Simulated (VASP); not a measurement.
**ZnCdSeS: single point with PBEsol**

Crystal: ZnCdSeS.

```xyz
4
Lattice="2.8167 2.8167 0.0000 -2.8167 2.8167 0.0000 0.0000 0.0000 5.8006" Properties=species:S:1:pos:R:3 pbc="T T T"
Cd    2.7487    2.8715    5.6099
S    -1.3820    4.2167    1.4746
Se    1.2537    4.1402    4.3825
Zn    0.0150    2.9991    2.9280
```

| Property | Result |
| --- | --- |
| Program | VASP 6.6.1 |
| Task | single point |
| Functional | PBEsol |
| Potentials or basis | VASP PAW PBE potentials, release 64 (Cd, S, Se, Zn) |
| Cutoff | 400 eV |
| k mesh | 4 × 4 × 2 |
| Occupations | fermi-dirac, width 0.05 eV |
| Spin | no spin polarisation |
| Dipole correction | no |
| Further INCAR settings | ALGO = Normal; EDIFF = 1e-06; NBANDS = 26 |

The pressure is 6.0 GPa. The largest force is 3.231 eV/Å and the band gap on the k mesh is 1.12 eV.

Forces on the atoms (eV/Å):
```
Cd   0.790 -0.236  3.123
S   -0.440  0.122  0.728
Se   0.600  1.432 -2.092
Zn  -0.951 -1.318 -1.760
```

Stress tensor (GPa, compression positive):
```
 7.25 -5.12  3.74
-5.12  6.45  1.09
 3.74  1.09  4.28
```

Levels at points of the mesh, in eV from the valence-band top:
```
           k point  band 15  band 16  band 17  band 18  band 19  band 20  band 21  band 22
(0.00, 0.00, 0.00)    -2.09    -0.25    -0.04     0.00     1.12     3.02     3.87     5.94
(0.50, 0.00, 0.00)    -2.79    -2.13    -1.11    -0.72     3.92     4.40     5.69     5.76
(0.00, 0.50, 0.00)    -2.84    -2.49    -0.89    -0.62     3.71     4.71     5.76     6.27
(0.50, 0.50, 0.00)    -2.55    -2.31    -2.08    -2.00     2.29     3.36     3.45     4.04
(0.00, 0.00, 0.50)    -1.47    -1.32    -1.11    -0.83     3.20     3.83     4.06     4.72
(0.50, 0.00, 0.50)    -1.19    -0.99    -0.69    -0.63     2.20     3.00     5.89     6.00
(0.00, 0.50, 0.50)    -1.52    -1.10    -0.74    -0.53     2.50     2.93     5.80     6.29
(0.50, 0.50, 0.50)    -2.83    -2.76    -2.65    -2.31     4.36     4.77     5.50     5.93
```

Wall time 23 s on 1 thread of Intel Xeon 8481C, on a shared host, peak memory 0.2 GiB.

Caveat: the k points lie up to 0.54 Å⁻¹ apart; the PAW data sets were made with another functional, which shifts forces and pressure a little.
